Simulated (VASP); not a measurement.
Input of a VASP 6.6.1 run:

INCAR

```
ALGO     = Normal         # electronic algorithm
DIPOL    = 0.5 0.5 0.500
EDIFF    = 1E-6           # SCF threshold, eV
ENCUT    = 400            # plane-wave cutoff, eV
GGA      = PE             # functional
GGA_COMPAT= F            
IDIPOL   = 3            
ISIF     = 2              # what is computed and relaxed
ISMEAR   = 0              # smearing method
IVDW     = 12             # dispersion correction
LASPH    = T              # aspherical terms in the spheres
LCHARG   = F              # write CHGCAR
LDIPOL   = T            
LREAL    = F              # projectors in reciprocal space
LWAVE    = F              # write WAVECAR
NBANDS   = 20             # bands
NELM     = 120            # most SCF steps
NELMDL   = -8           
PREC     = Accurate       # precision mode
SIGMA    = 0.1            # smearing width, eV
```

KPOINTS

```
k-points
0
Gamma
  15 15 1
```

POSCAR

```
MoSe2
1.0
    3.1260000000      0.0000000000      0.0000000000
   -1.5630000000      2.7071954122      0.0000000000
    0.0000000000      0.0000000000     32.0000000000
Mo Se
1 2
Direct
    0.0000000000      0.0000000000      0.5000000000
    0.3333333333      0.6666666667      0.5507187500
    0.6666666667      0.3333333333      0.4492812500
```

Potentials or basis: VASP PAW PBE potentials, release 64 (Mo_sv, Se).

Launch:

```bash
$ cat potpaw_PBE.64/Mo_sv/POTCAR potpaw_PBE.64/Se/POTCAR > POTCAR
$ mpirun -np 1 vasp_std > vasp.out
```

**Question.** Predict the largest force.

**Answer.** 2.976 eV/Å.

**Question.** Predict the band gap on the k mesh.

**Answer.** Zero (bands 13 and 14 overlap by 0.32 eV).

**Question.** Estimate the dispersion energy per atom.

**Answer.** -0.389 eV.

Forces in eV/Å, atoms in the order of the input:
```
Mo   0.000  0.000  0.000
Se   0.000  0.000  2.976
Se   0.000  0.000 -2.976
```

The PBE+D3(BJ) single point behind this (3 atoms in its input) took 4.4 min (wall time) on one MPI rank of AMD EPYC 7R13. The host was shared with other jobs.
